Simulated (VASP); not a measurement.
# Y4I (I4/mmm) in VASP: notebook

Runs on Y4I. Level: PBE. Tasks: single point, relaxation of cell and atoms.

All numbers are computed with VASP 6.6.1; they aren't measurements. Logs are shortened: lines on timing, memory, paths and dates and some standing lists are left out, and cuts for length are marked.

## (1) The cell of the first run

It takes space group I4/mmm (No. 139, tetragonal). The conventional cell has a = 5.041 Å, b = 5.041 Å, c = 9.603 Å, α = 90.00°, β = 90.00°, γ = 90.00°. Y (site symmetry 4mm) has 1 I at 2.35 Å within 3.1 Å. Y (site symmetry mmm) has 2 I at 2.52 Å within 3.3 Å. I (site symmetry 4/mmm) has 6 Y at 2.35 to 2.52 Å within 3.1 Å.

The cell was generated, and may not be a known phase.

## (2) Single point, PBE

INCAR

```
PREC = Accurate
ENCUT = 520
EDIFF = 1E-7
ISMEAR = 0
SIGMA = 0.1
LREAL = False
LASPH = True
NELM = 80
ALGO = Normal
ISIF = 2
LWAVE = False
LCHARG = False
GGA = PE
NBANDS = 34
```

KPOINTS

```
regular mesh
0
Gamma
  6 6 6
```

POSCAR

```
Y4I
1.0
   -2.5203669500      2.5203669500      4.8013727400
    2.5203669500     -2.5203669500      4.8013727400
    2.5203669500      2.5203669500     -4.8013727400
Y I
4 1
Direct
    0.7556089200      0.7556089200      0.0000000000
    0.5000000000      0.0000000000      0.5000000000
    0.0000000000      0.5000000000      0.5000000000
    0.2443910800      0.2443910800      0.0000000000
    0.0000000000      0.0000000000      0.0000000000
```

Potentials or basis: VASP PAW PBE potentials, release 64 (Y_sv, I).

On the command line:

```
$ cat potpaw_PBE.64/Y_sv/POTCAR potpaw_PBE.64/I/POTCAR > POTCAR
$ mpirun -np 1 vasp_std > vasp.out
```

OUTCAR:

```text
PREC = Accurate
   ENCUT = 520
   EDIFF = 1E-7
   ISMEAR = 0
   LREAL = False
   LASPH = True
   NELM = 80
   ISIF = 2
   GGA = PE

 ion  position               nearest neighbor table
   1  0.756  0.756  0.000-   5 2.35   3 3.44   2 3.44   2 3.44   3 3.44   3 3.52   2 3.52   2 3.52
                             3 3.52   4 3.57   4 3.57   4 3.57   4 3.57
   2  0.500  0.000  0.500-   5 2.52   5 2.52   4 3.44   4 3.44   1 3.44   1 3.44   4 3.52   4 3.52
                             1 3.52   1 3.52   3 3.56   3 3.56   3 3.56   3 3.56
   3  0.000  0.500  0.500-   5 2.52   5 2.52   4 3.44   4 3.44   1 3.44   1 3.44   4 3.52   1 3.52
                             1 3.52   4 3.52   2 3.56   2 3.56   2 3.56   2 3.56
   4  0.244  0.244  0.000-   5 2.35   3 3.44   2 3.44   3 3.44   2 3.44   2 3.52   3 3.52   2 3.52
                             3 3.52   1 3.57   1 3.57   1 3.57   1 3.57
   5  0.000  0.000  0.000-   1 2.35   4 2.35   3 2.52   2 2.52   3 2.52   2 2.52

  LATTYP: Found a body centered tetragonal cell.
 ALAT       =     5.0407339000
 C/A-ratio  =     1.9050292419

  Lattice vectors:

 A1 = (  -2.5203669500,   2.5203669500,   4.8013727400)
 A2 = (   2.5203669500,  -2.5203669500,   4.8013727400)
 A3 = (   2.5203669500,   2.5203669500,  -4.8013727400)

Analysis of symmetry for initial positions (statically):
=====================================================================
 Subroutine PRICEL returns:
 Original cell was already a primitive cell.

 Routine SETGRP: Setting up the symmetry group for a
 body centered tetragonal supercell.

 Subroutine GETGRP returns: Found 16 space group operations
 (whereof 16 operations were pure point group operations)
 out of a pool of 16 trial point group operations.

The static configuration has the point symmetry D_4h.

Analysis of symmetry for dynamics (positions and initial velocities):
=====================================================================
 Subroutine PRICEL returns:
 Original cell was already a primitive cell.

 Routine SETGRP: Setting up the symmetry group for a
 body centered tetragonal supercell.

 Subroutine GETGRP returns: Found 16 space group operations
 (whereof 16 operations were pure point group operations)
 out of a pool of 16 trial point group operations.

The dynamic configuration has the point symmetry D_4h.

 Subroutine INISYM returns: Found 16 space group operations
 (whereof 16 operations are pure point group operations),
 and found     1 'primitive' translations

----------------------------------------------------------------------------------------

                                     Primitive cell

  volume of cell :     121.9981

  direct lattice vectors                    reciprocal lattice vectors
    -2.520366950  2.520366950  4.801372740     0.000000000  0.198383811  0.104136885
     2.520366950 -2.520366950  4.801372740     0.198383811  0.000000000  0.104136885
     2.520366950  2.520366950 -4.801372740     0.198383811  0.198383811  0.000000000

  length of vectors
     5.979772514  5.979772514  5.979772514     0.224054965  0.224054965  0.280557076

  position of ions in fractional coordinates (direct lattice)
     0.755608920  0.755608920  0.000000000
     0.500000000  0.000000000  0.500000000
     0.000000000  0.500000000  0.500000000
     0.244391080  0.244391080  0.000000000
     0.000000000  0.000000000  0.000000000

  ion indices of the primitive-cell ions
   primitive index   ion index
                 1           1
                 2           2
                 3           3
                 4           4
                 5           5

----------------------------------------------------------------------------------------

 KPOINTS: regular mesh

Automatic generation of k-mesh.
 Grid dimensions read from file:
 generate k-points for:    6    6    6

 Generating k-lattice:

  Cartesian coordinates                     Fractional coordinates (reciprocal lattice)
     0.000000000  0.033063968  0.017356147     0.166666667  0.000000000 -0.000000000
     0.033063968  0.000000000  0.017356147     0.000000000  0.166666667 -0.000000000
     0.033063968  0.033063968  0.000000000     0.000000000  0.000000000  0.166666667

  Length of vectors
     0.037342494  0.037342494  0.046759513

  Shift w.r.t. Gamma in fractional coordinates (k-lattice)
     0.000000000  0.000000000  0.000000000

 Subroutine IBZKPT returns following result:
 ===========================================

 Found     30 irreducible k-points:

 Following reciprocal coordinates:
            Coordinates               Weight
  0.000000  0.000000  0.000000      1.000000
  0.166667  0.000000 -0.000000      8.000000
  0.333333  0.000000  0.000000      8.000000
  0.500000  0.000000  0.000000      4.000000
  0.166667  0.166667  0.000000      8.000000
  0.333333  0.166667  0.000000     16.000000
[... 16 lines left out ...]
 -0.333333 -0.333333  0.166667      8.000000
 -0.166667 -0.333333  0.166667      8.000000
 [... further k-points ...]
   k-points           NKPTS =     30   k-points in BZ     NKDIM =     30   number of bands    NBANDS=     34
   number of dos      NEDOS =    301   number of ions     NIONS =      5
   total plane-waves  NPLWV = 110592
   dimension x,y,z NGX =    48 NGY =   48 NGZ =   48
   dimension x,y,z NGXF=    96 NGYF=   96 NGZF=   96
   ions per type =               4   1
   NGX,Y,Z   is equivalent  to a cutoff of  13.34, 13.34, 13.34 a.u.
   NGXF,Y,Z  is equivalent  to a cutoff of  26.69, 26.69, 26.69 a.u.
 SYSTEM =  unknown system
   PREC   = accura    normal or accurate (medium, high low for compatibility)
   ISTART =      0    job   : 0-new  1-cont  2-samecut
   ICHARG =      2    charge: 1-file 2-atom 10-const
   ISPIN  =      1    spin polarized calculation?
   LNONCOLLINEAR =      F non collinear calculations
   LSORBIT =      F    spin-orbit coupling
   LASPH  =      T    aspherical Exc in radial PAW
   ENCUT  =  520.0 eV  38.22 Ry    6.18 a.u.  11.12 11.12 11.12*2*pi/ulx,y,z
   NELM   =     80;   NELMIN=  2; NELMDL= -5     # of ELM steps
   EDIFF  = 0.1E-06   stopping-criterion for ELM
   LREAL  =      F    real-space projection
   EDIFFG = 0.1E-05   stopping-criterion for IOM
   NSW    =      0    number of steps for IOM
   IBRION =     -1    ionic relax: 0-MD 1-quasi-New 2-CG
   NFREE  =      0    steps in history (QN), initial steepest desc. (CG)
   ISIF   =      2    stress and relaxation
   ISYM   =      2    0-nonsym 1-usesym 2-fastsym
   POTIM  = 0.5000    time-step for ionic-motion
   TEBEG  =    0.0;   TEEND  =   0.0 temperature during run
   PSTRESS=    0.0 pullay stress
   NELECT =      51.0000    total number of electrons
   NUPDOWN=      -1.0000    fix difference up-down
   EMIN   =  10.00;   EMAX   =-10.00  energy-range for DOS
   EFERMI =   0.00;   METHOD = LEGACY
   ISMEAR =     0;   SIGMA  =   0.10  broadening in eV -4-tet -1-fermi 0-gaus
   EFERMI_NEDOS =   21; number of points for ismear=-14 and -15
   IALGO  =     38    algorithm
   IMIX   =      4    mixing-type and parameters
     AMIX     =   0.40;   BMIX     =  1.00
     AMIX_MAG =   1.60;   BMIX_MAG =  1.00
  volume/ion in A,a.u.               =      24.40       164.66
  Fermi-wavevector in a.u.,A,eV,Ry     =   1.224092  2.313198 20.386971  1.498400
  Thomas-Fermi vector in A             =   2.359179
   LORBIT       =      0    0 simple, 1 ext, 2 COOP (PROOUT), +10 PAW based schemes
   GGA     = PE    functional components
   LHFCALC =     F    Hartree Fock is set to
   AEXX    =    0.0000 exact exchange contribution
   IVDW    =     0    specifies the selected vdW correction
   LEPSILON=     F    determine dielectric tensor
   LRPA    =     F    only Hartree local field effects (RPA)
 non-spin polarized calculation
 Gauss-broadening in eV      SIGMA  =   0.10
  energy-cutoff  :      520.00
  volume of cell :      122.00
 maximum number of plane-waves:      3313
 NGX is ok and might be reduce to    48

 number of electron      51.0000000 magnetization

 Free energy of the ion-electron system (eV)
  ---------------------------------------------------
  ext. energy  EPLUGINS =         0.00000000
  ---------------------------------------------------
  free energy    TOTEN  =       -20.18561930 eV

  energy without entropy =      -20.17210437  energy(sigma->0) =      -20.17886183

 E-fermi :   5.6113     XC(G=0): -10.5159

 val. band max:        5.5939891552   @ k =   0.5000   0.1667   0.0000
 cond. band min:       5.6490644946   @ k =   0.3333   0.1667   0.1667
 fundamental gap:      0.0550753393
 Fermi energy:         5.6113192760

 k-point     1 :       0.0000    0.0000    0.0000
  band No.  band energies     occupation
      1     -36.3604      2.00000
      2     -36.2828      2.00000
      3     -36.0984      2.00000
      4     -36.0568      2.00000
      5     -17.2384      2.00000
      6     -17.2151      2.00000
[... 26 lines left out ...]
     33       8.2944      0.00000
     34       8.7435      0.00000

 k-point     2 :       0.1667    0.0000   -0.0000
  band No.  band energies     occupation
      1     -36.3518      2.00000
      2     -36.2860      2.00000
      3     -36.0992      2.00000
      4     -36.0621      2.00000
      5     -17.4815      2.00000
      6     -17.1805      2.00000
[... 26 lines left out ...]
     33       8.5494      0.00000
     34       8.8992      0.00000

 k-point     3 :       0.3333    0.0000    0.0000
  band No.  band energies     occupation
      1     -36.3312      2.00000
      2     -36.2950      2.00000
      3     -36.0990      2.00000
      4     -36.0754      2.00000
      5     -17.7118      2.00000
      6     -17.1171      2.00000
[... 26 lines left out ...]
     33       8.8406      0.00000
     34       8.9005      0.00000

 k-point     4 :       0.5000    0.0000    0.0000
  band No.  band energies     occupation
      1     -36.3114      2.00000
      2     -36.3085      2.00000
      3     -36.0952      2.00000
      4     -36.0862      2.00000
      5     -17.7951      2.00000
      6     -17.0857      2.00000
[... 26 lines left out ...]
     33       8.6561      0.00000
     34       8.9103      0.00000

 k-point     5 :       0.1667    0.1667    0.0000
  band No.  band energies     occupation
      1     -36.3418      2.00000
      2     -36.2887      2.00000
      3     -36.1025      2.00000
      4     -36.0669      2.00000
      5     -17.6571      2.00000
      6     -17.1385      2.00000
[... 621 lines left out ...]
 k-point    22 :      -0.1667    0.5000    0.1667
  band No.  band energies     occupation
      1     -36.3232      2.00000
      2     -36.2959      2.00000
      3     -36.1071      2.00000
      4     -36.0747      2.00000
      5     -17.7186      2.00000
      6     -17.0626      2.00000
[... 26 lines left out ...]
     33       8.7419      0.00000
     34       9.2528      0.00000

 k-point    23 :      -0.3333   -0.3333    0.1667
  band No.  band energies     occupation
      1     -36.3309      2.00000
      2     -36.2893      2.00000
      3     -36.1131      2.00000
      4     -36.0671      2.00000
      5     -17.6683      2.00000
      6     -17.0610      2.00000
[... 26 lines left out ...]
     33       8.8755      0.00000
     34       9.4765      0.00000

 k-point    24 :      -0.1667   -0.3333    0.1667
  band No.  band energies     occupation
      1     -36.3415      2.00000
      2     -36.2866      2.00000
      3     -36.1093      2.00000
      4     -36.0622      2.00000
      5     -17.5038      2.00000
      6     -17.1022      2.00000
[... 26 lines left out ...]
     33       8.8136      0.00000
     34       8.9902      0.00000

 [... further k-points ...]

------------------------ aborting loop because EDIFF is reached ----------------------------------------

  FORCE on cell =-STRESS in cart. coord.  units (eV):
  Direction    XX          YY          ZZ          XY          YZ          ZX
  --------------------------------------------------------------------------------------
  -------------------------------------------------------------------------------------
  Total       27.1277099     27.1277099     47.9174771      0.0000000     -0.0000000      0.0000000
  in kB      356.2630239    356.2630239    629.2910583      0.0000000     -0.0000000      0.0000000
  external PRESSURE =     447.2723687 kB  Pullay stress =       0.0000000 kB

 VOLUME and BASIS-vectors are now :
 -----------------------------------------------------------------------------
  energy-cutoff  :      520.00
  volume of cell :      122.00
      direct lattice vectors                 reciprocal lattice vectors
    -2.520366950  2.520366950  4.801372740     0.000000000  0.198383811  0.104136885
     2.520366950 -2.520366950  4.801372740     0.198383811  0.000000000  0.104136885
     2.520366950  2.520366950 -4.801372740     0.198383811  0.198383811  0.000000000

 POSITION                                       TOTAL-FORCE (eV/Angst)
 -----------------------------------------------------------------------------------
      0.00000      0.00000      7.25592         0.000000      0.000000     -9.596584
      0.00000      2.52037      0.00000        -0.000000     -0.000000      0.000000
      2.52037      0.00000      0.00000        -0.000000     -0.000000     -0.000000
      0.00000      0.00000      2.34683        -0.000000     -0.000000      9.596584
      0.00000      0.00000      0.00000        -0.000000     -0.000000     -0.000000
 -----------------------------------------------------------------------------------
    total drift:                                0.000000      0.000000     -0.000000

  FREE ENERGIE OF THE ION-ELECTRON SYSTEM (eV)
  ---------------------------------------------------
  free  energy   TOTEN  =       -20.1856192955 eV

  energy  without entropy=      -20.1721043717  energy(sigma->0) =      -20.17886183
```

It took 3.3 min on 1 thread of Intel Xeon Platinum 8488C (Sapphire Rapids), shared host; peak memory 0.39 GiB.

Results:

| Quantity | Value |
| --- | --- |
| Free energy | -20.1856 eV |
| Pressure | 44.7 GPa |
| Largest force | 9.597 eV/Å |
| Band gap on the k mesh | zero (an odd number of electrons rules out a gap without spin polarisation) |

Forces on the atoms (eV/Å):
```
Y    0.000  0.000 -9.597
Y    0.000  0.000  0.000
Y    0.000  0.000  0.000
Y    0.000  0.000  9.597
I    0.000  0.000  0.000
```

Caveat: the stress differs along the axes, from 36 to 63 GPa; spin-orbit coupling is left out, which moves the levels of the heavy elements; forces of over 1 eV/Å act on the atoms, so gaps and moduli don't describe the material at rest.

## (3) Single point, PBE

This run uses another cell than the first one, of 34.12 Å³/atom.

INCAR

```
SYSTEM = Y4I
ALGO     = Normal         ! electronic algorithm
EDIFF    = 1E-6           ! SCF threshold, eV
ENCUT    = 520            ! plane-wave cutoff, eV
GGA      = PE             ! functional
ISIF     = 2              ! what is computed and relaxed
ISMEAR   = 0              ! smearing method
LASPH    = .True.         ! aspherical terms in the spheres
LCHARG   = .False.        ! write CHGCAR
LREAL    = .False.        ! projectors in reciprocal space
LWAVE    = .False.        ! write WAVECAR
NBANDS   = 34             ! bands
NELM     = 60             ! most SCF steps
PREC     = Accurate       ! precision mode
SIGMA    = 0.1            ! smearing width, eV
```

KPOINTS

```
k-points
0
Gamma
  6 6 6
  0 0 0
```

POSCAR

```
Y4I
1.0
   -2.9872678887      2.9872678887      4.7787799057
    2.9872678887     -2.9872678887      4.7787799057
    2.9872678887      2.9872678887     -4.7787799057
Y I
4 1
Direct
    0.6893813264      0.6893813264      0.0000000000
    0.5000000000      0.0000000000      0.5000000000
    0.0000000000      0.5000000000      0.5000000000
    0.3106186736      0.3106186736      0.0000000000
    0.0000000000      0.0000000000      0.0000000000
```

Potentials or basis: VASP PAW PBE potentials, release 64 (Y_sv, I).

On the command line:

```
$ cat potpaw_PBE.64/Y_sv/POTCAR potpaw_PBE.64/I/POTCAR > POTCAR
$ mpirun -np 1 vasp_std > vasp.out
```

Wall time 2.9 min (1 thread of Intel Xeon Platinum 8488C (Sapphire Rapids), shared host); peak memory 0.41 GiB.

The run converged. Its results:

```yaml
Free_energy: -27.7064 eV
Pressure: -0.2 GPa
Largest_force: 0.009 eV/Å
Band_gap_on_the_k_mesh: zero (an odd number of electrons rules out a gap without spin polarisation)
```

Forces on the atoms (eV/Å):
```
Y    0.000  0.000 -0.009
Y    0.000  0.000  0.000
Y    0.000  0.000  0.000
Y    0.000  0.000  0.009
I    0.000  0.000  0.000
```

Levels at points of the mesh, in eV from the Fermi level:
```tsv
k point	band 24	band 25	band 26	band 27	band 28	band 29
(0.00, 0.00, 0.00)	-0.31	-0.31	0.23	1.18	1.22	1.22
(0.50, 0.00, 0.00)	-0.29	-0.22	-0.13	0.53	0.74	1.13
(0.50, 0.50, 0.00)	-0.48	-0.14	-0.13	0.61	0.70	1.30
(0.50, 0.50, 0.50)	-0.37	0.04	0.04	0.97	1.18	1.18
```

Caveat: spin-orbit coupling is left out, which moves the levels of the heavy elements.

(Continued in part 2 of 2.)

The gap in the log of VASP goes by the Fermi energy; the results here count the filled bands.